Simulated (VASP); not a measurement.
# Ra2BrN (R-3m) in VASP: further runs

The runs below take Ra2BrN through single point, with PBEsol.

Program: VASP 6.6.1. These are calculated values, not measurements. Logs are shortened: lines on timing, memory, paths and dates and some standing lists are left out, and cuts for length are marked.

### Step 1. The cell of the first run

It takes space group R-3m (No. 166, trigonal). Conventional cell: a = 4.462 Å, b = 4.462 Å, c = 25.497 Å, α = 90.00°, β = 90.00°, γ = 120.00°. Within 4.1 Å of Ra (site symmetry 3m) lie 3 N at 3.02 Å and 3 Br at 3.71 Å and 3 Ra at 4.08 Å. Br (site symmetry -3m) has 6 Ra at 3.71 Å and 6 Br at 4.46 Å and 6 N at 4.97 Å within 5.0 Å. N (site symmetry -3m) has 6 Ra at 3.02 Å within 4.0 Å.

### Step 2. Single point, PBEsol

INCAR

```
SYSTEM = Ra2BrN
ALGO     = Normal         ! electronic algorithm
EDIFF    = 1E-7           ! SCF threshold, eV
ENCUT    = 520            ! plane-wave cutoff, eV
GGA      = PS             ! functional
ISIF     = 2              ! what is computed and relaxed
ISMEAR   = 0              ! smearing method
LASPH    = .TRUE.         ! aspherical terms in the spheres
LCHARG   = .TRUE.         ! write CHGCAR
LELF     = .TRUE.         ! ELF
LREAL    = .FALSE.        ! projectors in reciprocal space
LVHAR    = .TRUE.       
LWAVE    = .FALSE.        ! write WAVECAR
NBANDS   = 24             ! bands
NELM     = 100            ! most SCF steps
PREC     = Accurate       ! precision mode
SIGMA    = 0.05           ! smearing width, eV
```

KPOINTS

```
k-points
0
G
  6 6 6
  0 0 0
```

POSCAR

```
Ra2BrN
1.0
    2.2310147019      1.2880769387      8.4989814036
   -2.2310147019      1.2880769387      8.4989814036
    0.0000000000     -2.5761538773      8.4989814036
Ra Br N
2 1 1
Direct
    0.2286592600      0.2286592600      0.2286592600
    0.7713407400      0.7713407400      0.7713407400
    0.0000000000      0.0000000000      0.0000000000
    0.5000000000      0.5000000000      0.5000000000
```

Potentials or basis: VASP PAW PBE potentials, release 64 (Ra_sv, Br, N).

Run with:

```console
cat potpaw_PBE.64/Ra_sv/POTCAR potpaw_PBE.64/Br/POTCAR potpaw_PBE.64/N/POTCAR > POTCAR
mpirun -np 1 vasp_std > vasp.out
```

OUTCAR:

```text
SYSTEM = Ra2BrN
   EDIFF = 1E-7
   ENCUT = 520
   GGA = PS
   ISIF = 2
   ISMEAR = 0
   LASPH = .TRUE.
   LREAL = .FALSE.
   NELM = 100
   PREC = Accurate

 ion  position               nearest neighbor table
   1  0.229  0.229  0.229-
   2  0.771  0.771  0.771-
   3  0.000  0.000  0.000-
   4  0.500  0.500  0.500-

  LATTYP: Found a trigonal (rhomboedric) cell.
 ALAT       =     8.8808363175
 COS(alpha) =     0.8737803043

  Lattice vectors:

 A1 = (   2.2310147019,   1.2880769387,   8.4989814036)
 A2 = (  -2.2310147019,   1.2880769387,   8.4989814036)
 A3 = (   0.0000000000,  -2.5761538773,   8.4989814036)

Analysis of symmetry for initial positions (statically):
=====================================================================
 Subroutine PRICEL returns:
 Original cell was already a primitive cell.

 Routine SETGRP: Setting up the symmetry group for a
 trigonal (rhombohedral) supercell.

 Subroutine GETGRP returns: Found 12 space group operations
 (whereof 12 operations were pure point group operations)
 out of a pool of 12 trial point group operations.

The static configuration has the point symmetry D_3d.

Analysis of symmetry for dynamics (positions and initial velocities):
=====================================================================
 Subroutine PRICEL returns:
 Original cell was already a primitive cell.

 Routine SETGRP: Setting up the symmetry group for a
 trigonal (rhombohedral) supercell.

 Subroutine GETGRP returns: Found 12 space group operations
 (whereof 12 operations were pure point group operations)
 out of a pool of 12 trial point group operations.

The dynamic configuration has the point symmetry D_3d.

 Subroutine INISYM returns: Found 12 space group operations
 (whereof 12 operations are pure point group operations),
 and found     1 'primitive' translations

----------------------------------------------------------------------------------------

                                     Primitive cell

  volume of cell :     146.5421

  direct lattice vectors                    reciprocal lattice vectors
     2.231014702  1.288076939  8.498981404     0.224113270  0.129391857  0.039220386
    -2.231014702  1.288076939  8.498981404    -0.224113270  0.129391857  0.039220386
     0.000000000 -2.576153877  8.498981404     0.000000000 -0.258783713  0.039220386

  length of vectors
     8.880836318  8.880836318  8.880836318     0.261738895  0.261738895  0.261738895

  position of ions in fractional coordinates (direct lattice)
     0.228659260  0.228659260  0.228659260
     0.771340740  0.771340740  0.771340740
     0.000000000  0.000000000  0.000000000
     0.500000000  0.500000000  0.500000000

  ion indices of the primitive-cell ions
   primitive index   ion index
                 1           1
                 2           2
                 3           3
                 4           4

----------------------------------------------------------------------------------------

 KPOINTS: k-points

Automatic generation of k-mesh.
 Grid dimensions read from file:
 generate k-points for:    6    6    6

 Generating k-lattice:

  Cartesian coordinates                     Fractional coordinates (reciprocal lattice)
     0.037352212  0.021565309  0.006536731     0.166666667  0.000000000  0.000000000
    -0.037352212  0.021565309  0.006536731     0.000000000  0.166666667  0.000000000
     0.000000000 -0.043130619  0.006536731     0.000000000  0.000000000  0.166666667

  Length of vectors
     0.043623149  0.043623149  0.043623149

  Shift w.r.t. Gamma in fractional coordinates (k-lattice)
     0.000000000  0.000000000  0.000000000

 Subroutine IBZKPT returns following result:
 ===========================================

 Found     32 irreducible k-points:

 Following reciprocal coordinates:
            Coordinates               Weight
  0.000000  0.000000  0.000000      1.000000
  0.166667  0.000000  0.000000      6.000000
  0.333333  0.000000 -0.000000      6.000000
  0.500000  0.000000  0.000000      3.000000
  0.166667  0.166667  0.000000      6.000000
  0.333333  0.166667  0.000000     12.000000
[... 16 lines left out ...]
  0.500000  0.500000  0.166667      6.000000
 -0.333333  0.500000  0.166667     12.000000
 [... further k-points ...]
   k-points           NKPTS =     32   k-points in BZ     NKDIM =     32   number of bands    NBANDS=     24
   number of dos      NEDOS =    301   number of ions     NIONS =      4
   total plane-waves  NPLWV = 343000
   dimension x,y,z NGX =    70 NGY =   70 NGZ =   70
   dimension x,y,z NGXF=   140 NGYF=  140 NGZF=  140
   ions per type =               2   1   1
   NGX,Y,Z   is equivalent  to a cutoff of  13.10, 13.10, 13.10 a.u.
   NGXF,Y,Z  is equivalent  to a cutoff of  26.21, 26.21, 26.21 a.u.
 SYSTEM =  Ra2BrN
   PREC   = accura    normal or accurate (medium, high low for compatibility)
   ISTART =      0    job   : 0-new  1-cont  2-samecut
   ICHARG =      2    charge: 1-file 2-atom 10-const
   ISPIN  =      1    spin polarized calculation?
   LNONCOLLINEAR =      F non collinear calculations
   LSORBIT =      F    spin-orbit coupling
   LASPH  =      T    aspherical Exc in radial PAW
   ENCUT  =  520.0 eV  38.22 Ry    6.18 a.u.  16.51 16.51 16.51*2*pi/ulx,y,z
   NELM   =    100;   NELMIN=  2; NELMDL= -5     # of ELM steps
   EDIFF  = 0.1E-06   stopping-criterion for ELM
   LREAL  =      F    real-space projection
   EDIFFG = 0.1E-05   stopping-criterion for IOM
   NSW    =      0    number of steps for IOM
   IBRION =     -1    ionic relax: 0-MD 1-quasi-New 2-CG
   NFREE  =      0    steps in history (QN), initial steepest desc. (CG)
   ISIF   =      2    stress and relaxation
   ISYM   =      2    0-nonsym 1-usesym 2-fastsym
   POTIM  = 0.5000    time-step for ionic-motion
   TEBEG  =    0.0;   TEEND  =   0.0 temperature during run
   PSTRESS=    0.0 pullay stress
   NELECT =      32.0000    total number of electrons
   NUPDOWN=      -1.0000    fix difference up-down
   EMIN   =  10.00;   EMAX   =-10.00  energy-range for DOS
   EFERMI =   0.00;   METHOD = LEGACY
   ISMEAR =     0;   SIGMA  =   0.05  broadening in eV -4-tet -1-fermi 0-gaus
   EFERMI_NEDOS =   21; number of points for ismear=-14 and -15
   IALGO  =     38    algorithm
   IMIX   =      4    mixing-type and parameters
     AMIX     =   0.40;   BMIX     =  1.00
     AMIX_MAG =   1.60;   BMIX_MAG =  1.00
  volume/ion in A,a.u.               =      36.64       247.23
  Fermi-wavevector in a.u.,A,eV,Ry     =   0.985835  1.862957 13.223091  0.971870
  Thomas-Fermi vector in A             =   2.117171
   LORBIT       =      0    0 simple, 1 ext, 2 COOP (PROOUT), +10 PAW based schemes
   GGA     = PS    functional components
   LHFCALC =     F    Hartree Fock is set to
   AEXX    =    0.0000 exact exchange contribution
   IVDW    =     0    specifies the selected vdW correction
   LEPSILON=     F    determine dielectric tensor
   LRPA    =     F    only Hartree local field effects (RPA)
 non-spin polarized calculation
 Gauss-broadening in eV      SIGMA  =   0.05
  energy-cutoff  :      520.00
  volume of cell :      146.54
 maximum number of plane-waves:      3979
 NGX is ok and might be reduce to    70
   NGX = 33   NGY = 33   NGZ = 33

 number of electron      32.0000000 magnetization

 Free energy of the ion-electron system (eV)
  ---------------------------------------------------
  ext. energy  EPLUGINS =         0.00000000
  ---------------------------------------------------
  free energy    TOTEN  =       -17.57165343 eV

  energy without entropy =      -17.57165342  energy(sigma->0) =      -17.57165343

 E-fermi :   2.9185     XC(G=0):  -8.5108

 val. band max:        2.7518030034   @ k =   0.5000   0.5000   0.0000
 cond. band min:       3.0761127593   @ k =   0.0000   0.0000   0.0000
 fundamental gap:      0.3243097559
 Fermi energy:         2.9184956497

 k-point     1 :       0.0000    0.0000    0.0000
  band No.  band energies     occupation
      1     -26.6953      2.00000
      2     -26.6338      2.00000
      3     -12.6668      2.00000
      4      -9.4244      2.00000
      5      -8.1991      2.00000
      6      -8.1991      2.00000
[... 16 lines left out ...]
     23       7.3461      0.00000
     24       7.3461      0.00000

 k-point     2 :       0.1667    0.0000    0.0000
  band No.  band energies     occupation
      1     -26.6846      2.00000
      2     -26.6305      2.00000
      3     -12.6392      2.00000
      4      -9.4430      2.00000
      5      -8.4649      2.00000
      6      -8.2629      2.00000
[... 16 lines left out ...]
     23       7.2848      0.00000
     24       7.8437      0.00000

 k-point     3 :       0.3333    0.0000   -0.0000
  band No.  band energies     occupation
      1     -26.6610      2.00000
      2     -26.6259      2.00000
      3     -12.5848      2.00000
      4      -9.5229      2.00000
      5      -8.7820      2.00000
      6      -8.3722      2.00000
[... 16 lines left out ...]
     23       7.8253      0.00000
     24       8.0670      0.00000

 k-point     4 :       0.5000    0.0000    0.0000
  band No.  band energies     occupation
      1     -26.6461      2.00000
      2     -26.6265      2.00000
      3     -12.5580      2.00000
      4      -9.6055      2.00000
      5      -8.8598      2.00000
      6      -8.4221      2.00000
[... 16 lines left out ...]
     23       7.6151      0.00000
     24       8.9472      0.00000

 k-point     5 :       0.1667    0.1667    0.0000
  band No.  band energies     occupation
      1     -26.6846      2.00000
      2     -26.6305      2.00000
      3     -12.6390      2.00000
      4      -9.4488      2.00000
      5      -8.4412      2.00000
      6      -8.2648      2.00000
[... 451 lines left out ...]
 k-point    22 :      -0.1667    0.3333    0.1667
  band No.  band energies     occupation
      1     -26.6464      2.00000
      2     -26.6263      2.00000
      3     -12.5583      2.00000
      4      -9.5292      2.00000
      5      -8.8327      2.00000
      6      -8.6108      2.00000
[... 16 lines left out ...]
     23       7.9525      0.00000
     24       8.0446      0.00000

 k-point    23 :       0.5000    0.5000    0.1667
  band No.  band energies     occupation
      1     -26.6608      2.00000
      2     -26.6260      2.00000
      3     -12.5862      2.00000
      4      -9.5131      2.00000
      5      -8.7402      2.00000
      6      -8.4266      2.00000
[... 16 lines left out ...]
     23       7.5510      0.00000
     24       8.3140      0.00000

 k-point    24 :      -0.3333    0.5000    0.1667
  band No.  band energies     occupation
      1     -26.6463      2.00000
      2     -26.6264      2.00000
      3     -12.5593      2.00000
      4      -9.5325      2.00000
      5      -8.8024      2.00000
      6      -8.5806      2.00000
[... 16 lines left out ...]
     23       8.1412      0.00000
     24       8.2620      0.00000

 [... further k-points ...]

------------------------ aborting loop because EDIFF is reached ----------------------------------------

  FORCE on cell =-STRESS in cart. coord.  units (eV):
  Direction    XX          YY          ZZ          XY          YZ          ZX
  --------------------------------------------------------------------------------------
  -------------------------------------------------------------------------------------
  Total       -4.2247947     -4.2247947     -4.4434681      0.0000000     -0.0000000      0.0000000
  in kB      -46.1906234    -46.1906234    -48.5814291      0.0000000     -0.0000000      0.0000000
  external PRESSURE =     -46.9875587 kB  Pullay stress =       0.0000000 kB

 VOLUME and BASIS-vectors are now :
 -----------------------------------------------------------------------------
  energy-cutoff  :      520.00
  volume of cell :      146.54
      direct lattice vectors                 reciprocal lattice vectors
     2.231014702  1.288076939  8.498981404     0.224113270  0.129391857  0.039220386
    -2.231014702  1.288076939  8.498981404    -0.224113270  0.129391857  0.039220386
     0.000000000 -2.576153877  8.498981404     0.000000000 -0.258783713  0.039220386

 POSITION                                       TOTAL-FORCE (eV/Angst)
 -----------------------------------------------------------------------------------
      0.00000      0.00000      5.83011         0.000000     -0.000000     -0.346664
      0.00000      0.00000     19.66683         0.000000      0.000000      0.346664
      0.00000      0.00000      0.00000         0.000000      0.000000     -0.000000
      0.00000      0.00000     12.74847         0.000000      0.000000     -0.000000
 -----------------------------------------------------------------------------------
    total drift:                               -0.000000     -0.000000      0.000000

  FREE ENERGIE OF THE ION-ELECTRON SYSTEM (eV)
  ---------------------------------------------------
  free  energy   TOTEN  =       -17.5716534328 eV

  energy  without entropy=      -17.5716534198  energy(sigma->0) =      -17.57165343
```

Wall time 9.9 min (1 thread of Intel Xeon Platinum 8259CL at 2.50GHz (Skylake/Cascade Lake), shared host); peak memory 0.72 GiB.

Results:

```yaml
Free_energy: -17.5717 eV
Pressure: -4.7 GPa
Largest_force: 0.347 eV/Å
Band_gap_on_the_k_mesh: 0.32 eV (least direct gap 0.81 eV)
```

Forces in eV/Å, atoms in the order of the input:
```
Ra   0.000  0.000 -0.347
Ra   0.000  0.000  0.347
Br   0.000  0.000  0.000
N    0.000  0.000  0.000
```

Caveat: the cell stands under tension; the PAW data sets were made with another functional, which shifts forces and pressure a little; spin-orbit coupling is left out, which moves the levels of the heavy elements. A k mesh can miss the band edges.

(Part 1 of 2 ends here.)
